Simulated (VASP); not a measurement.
# InSb in VASP: notebook, part 2 of 2

VASP 6.6.1. The steps go on from the part before.

**5. Single point, r2SCAN (shear xy strain +0.5%)**

File POSCAR:

```
InSb
1.0
    0.0081987825      3.2795130186      3.2795130186
    3.2795130186      0.0081987825      3.2795130186
    3.2877118012      3.2877118012      0.0000000001
In Sb
1 1
Direct
    0.0004462750      0.0004462750     -0.0004462750
    0.2495537250      0.2495537250      0.2504462750
```

File INCAR.step1:

```
SYSTEM = InSb
ALGO     = Normal         ! electronic algorithm
EDIFF    = 1E-5           ! SCF threshold, eV
ENCUT    = 550            ! plane-wave cutoff, eV
GGA      = PE             ! functional
GGA_COMPAT= .FALSE.      
ISMEAR   = -1             ! smearing method
LASPH    = .TRUE.         ! aspherical terms in the spheres
LCHARG   = .FALSE.        ! write CHGCAR
LREAL    = .FALSE.        ! projectors in reciprocal space
LWAVE    = .TRUE.         ! write WAVECAR
NBANDS   = 16             ! bands
NELM     = 120            ! most SCF steps
PREC     = Accurate       ! precision mode
SIGMA    = 0.02           ! smearing width, eV
```

File INCAR.step2:

```
SYSTEM = InSb
ALGO     = Normal         ! electronic algorithm
EDIFF    = 1E-6           ! SCF threshold, eV
ENCUT    = 550            ! plane-wave cutoff, eV
GGA_COMPAT= .FALSE.      
ISIF     = 2              ! what is computed and relaxed
ISMEAR   = -1             ! smearing method
ISTART   = 1            
LASPH    = .TRUE.         ! aspherical terms in the spheres
LCHARG   = .TRUE.         ! write CHGCAR
LELF     = .TRUE.         ! ELF
LMIXTAU  = .TRUE.       
LREAL    = .FALSE.        ! projectors in reciprocal space
LVHAR    = .TRUE.       
LWAVE    = .FALSE.        ! write WAVECAR
METAGGA  = R2SCAN         ! meta-GGA
NBANDS   = 16             ! bands
NELM     = 120            ! most SCF steps
PREC     = Accurate       ! precision mode
SIGMA    = 0.02           ! smearing width, eV
```

File KPOINTS:

```
k-points
0
G
  6 6 6
  0 0 0
```

Potentials or basis: VASP PAW PBE potentials, release 64 (In_d, Sb).

Command:

```
cat potpaw_PBE.64/In_d/POTCAR potpaw_PBE.64/Sb/POTCAR > POTCAR
cp INCAR.step1 INCAR
mpirun -np 1 vasp_std > vasp.out
cp INCAR.step2 INCAR
mpirun -np 1 vasp_std > vasp.out
```

OUTCAR:

```text
SYSTEM = InSb
   EDIFF = 1E-6
   ENCUT = 550
   ISIF = 2
   ISMEAR = -1
   ISTART = 1
   LASPH = .TRUE.
   LREAL = .FALSE.
   METAGGA = R2SCAN
   NELM = 120
   PREC = Accurate

 ion  position               nearest neighbor table
   1  0.000  0.000  1.000-   2 2.84   2 2.84   2 2.84   2 2.84
   2  0.250  0.250  0.250-   1 2.84   1 2.84   1 2.84   1 2.84

  LATTYP: Found a body centered orthorhombic cell.
 ALAT       =     4.6263369595
 B/A-ratio  =     1.0050125313
 C/A-ratio  =     1.4177579572

  Lattice vectors:

 A1 = (   3.2795130187,   0.0081987826,  -3.2795130185)
 A2 = (  -3.2795130186,  -0.0081987825,  -3.2795130186)
[... 626 lines left out ...]
      6      -4.5846      2.00000
[... 8 lines left out ...]
     15      14.6155      0.00000
     16      15.1741      0.00000

 [... further k-points ...]
[... 5 lines left out ...]
  --------------------------------------------------------------------------------------
  -------------------------------------------------------------------------------------
  Total       -0.0134797     -0.0134797     -0.0126486     -0.0527997     -0.0000000     -0.0000000
  in kB       -0.3061517     -0.3061517     -0.2872754     -1.1991874     -0.0000000     -0.0000000
  external PRESSURE =      -0.2998596 kB  Pullay stress =       0.0000000 kB

 VOLUME and BASIS-vectors are now :
 -----------------------------------------------------------------------------
  energy-cutoff  :      550.00
  volume of cell :       70.54
      direct lattice vectors                 reciprocal lattice vectors
     0.008198782  3.279513019  3.279513019    -0.152843770  0.152843770  0.152461660
     3.279513019  0.008198782  3.279513019     0.152843770 -0.152843770  0.152461660
     3.287711801  3.287711801  0.000000000     0.152081457  0.152081457 -0.152461660

 POSITION                                       TOTAL-FORCE (eV/Angst)
 -----------------------------------------------------------------------------------
      3.28771      3.28771      0.00293        -0.000000     -0.000000      0.000557
      1.64386      1.64386      1.63683         0.000000      0.000000     -0.000557
 -----------------------------------------------------------------------------------
    total drift:                                0.000000      0.000000      0.000043

  FREE ENERGIE OF THE ION-ELECTRON SYSTEM (eV)
  ---------------------------------------------------
  free  energy   TOTEN  =       -48.7485105864 eV

  energy  without entropy=      -48.7481295424  energy(sigma->0) =      -48.74832006
```

OUTCAR.step1:

```text
SYSTEM = InSb
   EDIFF = 1E-5
   ENCUT = 550
   GGA = PE
   ISMEAR = -1
   LASPH = .TRUE.
   LREAL = .FALSE.
[... 677 lines left out ...]
      3.28771      3.28771      0.00293        -0.000000     -0.000000      0.004092
      1.64386      1.64386      1.63683         0.000000      0.000000     -0.004092
 -----------------------------------------------------------------------------------
    total drift:                                0.000000      0.000000     -0.000010

  FREE ENERGIE OF THE ION-ELECTRON SYSTEM (eV)
  ---------------------------------------------------
  free  energy   TOTEN  =        -6.9208839784 eV

  energy  without entropy=       -6.9205563982  energy(sigma->0) =       -6.92072019
```

Run time: 2.5 min. Hardware: 1 thread of Intel Xeon Platinum 8375C at 2.90GHz (Ice Lake), shared host; peak memory 0.25 GiB.

Results:

```yaml
Free_energy: -48.7485 eV
Pressure: 0.0 GPa
Band_gap_on_the_k_mesh: zero (filled and empty bands touch)
```

Stress tensor (GPa, compression positive):
```
-0.03 -0.12  0.00
-0.12 -0.03  0.00
 0.00  0.00 -0.03
```

Caveat: the cell differs from its parent crystal (shear xy strain +0.5%); the PAW data sets were made with another functional, which shifts forces and pressure a little; spin-orbit coupling is left out, which moves the levels of the heavy elements.

**6. Single point, HSE06 (strain along [111] +1.5%)**

File POSCAR:

```
InSb
1.0
    0.0327951302      3.3123081488      3.3123081488
    3.3123081488      0.0327951302      3.3123081488
    3.3123081488      3.3123081488      0.0327951302
In Sb
1 1
Direct
    0.0007615626      0.0007615626      0.0007615626
    0.2492384374      0.2492384374      0.2492384374
```

File INCAR.step1:

```
PREC     = Accurate       # precision mode
ENCUT    = 520            # plane-wave cutoff, eV
EDIFF    = 1E-5           # SCF threshold, eV
ISMEAR   = -1             # smearing method
SIGMA    = 0.02           # smearing width, eV
LREAL    = False          # projectors in reciprocal space
LASPH    = True           # aspherical terms in the spheres
NELM     = 60             # most SCF steps
ALGO     = Normal         # electronic algorithm
ISIF     = 2              # what is computed and relaxed
LWAVE    = True           # write WAVECAR
LCHARG   = False          # write CHGCAR
GGA      = PE             # functional
NBANDS   = 16             # bands
```

File INCAR.step2:

```
PREC     = Accurate       # precision mode
ENCUT    = 520            # plane-wave cutoff, eV
EDIFF    = 1E-6           # SCF threshold, eV
ISMEAR   = -1             # smearing method
SIGMA    = 0.02           # smearing width, eV
LREAL    = False          # projectors in reciprocal space
LASPH    = True           # aspherical terms in the spheres
NELM     = 60             # most SCF steps
ALGO     = Normal         # electronic algorithm
ISIF     = 2              # what is computed and relaxed
LWAVE    = False          # write WAVECAR
LCHARG   = False          # write CHGCAR
GGA      = PE             # functional
LHFCALC  = True           # exact exchange
HFSCREEN = 0.2079         # screening, 1/A
PRECFOCK = Normal       
ISTART   = 1            
NBANDS   = 16             # bands
```

File KPOINTS:

```
Automatic mesh
0
Gamma
  4 4 4
```

Potentials or basis: VASP PAW PBE potentials, release 64 (In_d, Sb).

Command:

```
cat potpaw_PBE.64/In_d/POTCAR potpaw_PBE.64/Sb/POTCAR > POTCAR
cp INCAR.step1 INCAR
mpirun -np 1 vasp_std > vasp.out
cp INCAR.step2 INCAR
mpirun -np 1 vasp_std > vasp.out
```

Wall time 25 min (1 thread of Oxide Virtual Turin-like, shared host); peak memory 0.3 GiB.

The run converged. Its results:

- Free energy: -8.3314 eV
- Pressure: -1.2 GPa
- Largest force: 0.021 eV/Å
- Band gap on the k mesh: 0.19 eV, direct

Forces in eV/Å, atoms in the order of the input:
```
In  -0.012 -0.012 -0.012
Sb   0.012  0.012  0.012
```

Stress tensor (GPa, compression positive):
```
-1.21 -0.27 -0.27
-0.27 -1.21 -0.27
-0.27 -0.27 -1.21
```

Levels at points of the mesh, in eV from the valence-band top:
```tsv
k point	band 7	band 8	band 9	band 10	band 11	band 12
(0.00, 0.00, 0.00)	-0.11	0.00	0.00	0.19	3.54	3.65
(0.50, 0.00, 0.00)	-5.84	-1.08	-1.03	1.00	4.44	4.47
(0.50, 0.50, 0.00)	-6.19	-2.35	-2.25	1.86	2.01	8.89
(0.50, 0.50, 0.50)	-5.87	-0.98	-0.98	1.17	4.53	4.53
```

Caveat: the cell differs from its parent crystal (strain along [111] +1.5%); the PAW data sets were made with another functional, which shifts forces and pressure a little; spin-orbit coupling is left out, which moves the levels of the heavy elements.

**7. Summary**

```tsv
level	cell	k mesh	cutoff (eV)	grid for exact exchange (PRECFOCK)	screening parameter	gap on the mesh (eV)	pressure (GPa)	largest force (eV/Å)
HSE06	a = 4.638, b = 4.638, c = 4.650 Å, angles 59.9, 59.9, 59.8°, 2 atoms	4 × 4 × 4	520	Normal	0.2079 1/Å	0.30	-0.6	0.01
PBE	a = 4.684 Å, angles 59.3°, 2 atoms	6 × 6 × 6	500	-	-	none	0.8	0.01
r2SCAN	a = 4.684 Å, angles 59.3°, 2 atoms	6 × 6 × 6	550	-	-	none	-0.6	0.01
r2SCAN	a = 4.638, b = 4.638, c = 4.650 Å, angles 59.9, 59.9, 59.8°, 2 atoms	6 × 6 × 6	550	-	-	none	0.0	-
HSE06	a = 4.684 Å, angles 59.3°, 2 atoms	4 × 4 × 4	520	Normal	0.2079 1/Å	0.19	-1.2	0.02
```

Alike in all rows: task single point; potentials or basis VASP PAW PBE potentials, release 64 (In_d, Sb); no spin polarisation; smearing fermi-dirac 0.02 eV.

Caveats: spin-orbit coupling is left out, which moves the levels of the heavy elements; the PAW data sets were made with another functional, which shifts forces and pressure a little (some runs).

Total energies depend on the potentials used, so only differences within one code and one set of settings carry meaning.
